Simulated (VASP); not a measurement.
Input of a VASP 6.6.1 run:

POSCAR

```
CF4
1.0
    4.1698668718     -2.1111526471     -0.0341700669
    4.1698668718      2.1111526471     -0.0341700669
   -4.1544348399      0.0000000000      7.2204315427
C F
2 8
Direct
    0.4344205886      0.5655794114      0.7500000000
    0.5655794114      0.4344205886      0.2500000000
    0.2178900189      0.7115474222      0.6060354168
    0.2884525778      0.7821099811      0.8939645832
    0.7821099811      0.2884525778      0.3939645832
    0.7115474222      0.2178900189      0.1060354168
    0.4692412850      0.2385805351      0.7062896125
    0.7614194649      0.5307587150      0.7937103875
    0.5307587150      0.7614194649      0.2937103875
    0.2385805351      0.4692412850      0.2062896125
```

Contents of INCAR.step1:

```
PREC = Accurate
ENCUT = 520
ISMEAR = 0
SIGMA = 0.02
LREAL = F
LASPH = T
NELM = 100
NBANDS = 43
GGA = PE
ALGO = Normal
EDIFF = 1E-4
LWAVE = T
LCHARG = F
```

INCAR.step2

```
PREC = Accurate
ENCUT = 520
EDIFF = 1E-6
ISMEAR = 0
SIGMA = 0.02
LREAL = F
LASPH = T
NELM = 100
ALGO = Normal
ISIF = 2
LWAVE = F
LCHARG = F
METAGGA = R2SCAN
LMIXTAU = T
IVDW = 12
VDW_S6 = 1.0
VDW_S8 = 0.78981345
VDW_A1 = 0.49484001
VDW_A2 = 5.73083694
NBANDS = 43
ISTART = 1
```

File KPOINTS:

```
Automatic mesh
0
Gamma
  6 6 4
```

Potentials or basis: VASP PAW PBE potentials, release 64 (C, F).

Launch:

```bash
$ cat potpaw_PBE.64/C/POTCAR potpaw_PBE.64/F/POTCAR > POTCAR
$ cp INCAR.step1 INCAR
$ mpirun -np 1 vasp_std > vasp.out
$ cp INCAR.step2 INCAR
$ mpirun -np 1 vasp_std > vasp.out
```

Problem. Estimate the dispersion energy per atom.

Solution. -0.022 eV.

Problem. Estimate the pressure.

Solution. 2.0 GPa.

Problem. What does it give for the largest force?

Solution. 0.582 eV/Å.

Problem. What does it give for the band gap on the k mesh?

Solution. 10.46 eV (least direct gap 10.52 eV).

Forces on the atoms (eV/Å):
```
C    0.000 -0.006  0.000
C    0.000  0.006  0.000
F    0.134  0.336 -0.456
F   -0.134  0.336  0.456
F   -0.134 -0.336  0.456
F    0.134 -0.336 -0.456
F   -0.455 -0.335 -0.132
F    0.455 -0.335  0.132
F    0.455  0.335  0.132
F   -0.455  0.335 -0.132
```

Caveat: the PAW data sets were made with another functional, which shifts forces and pressure a little. A k mesh can miss the band edges.

The r2SCAN+D3(BJ) single point behind this (10 atoms in its input) took 9.2 min of wall time on one MPI rank of Intel Xeon Platinum 8488C (Sapphire Rapids). The host was shared with other jobs.
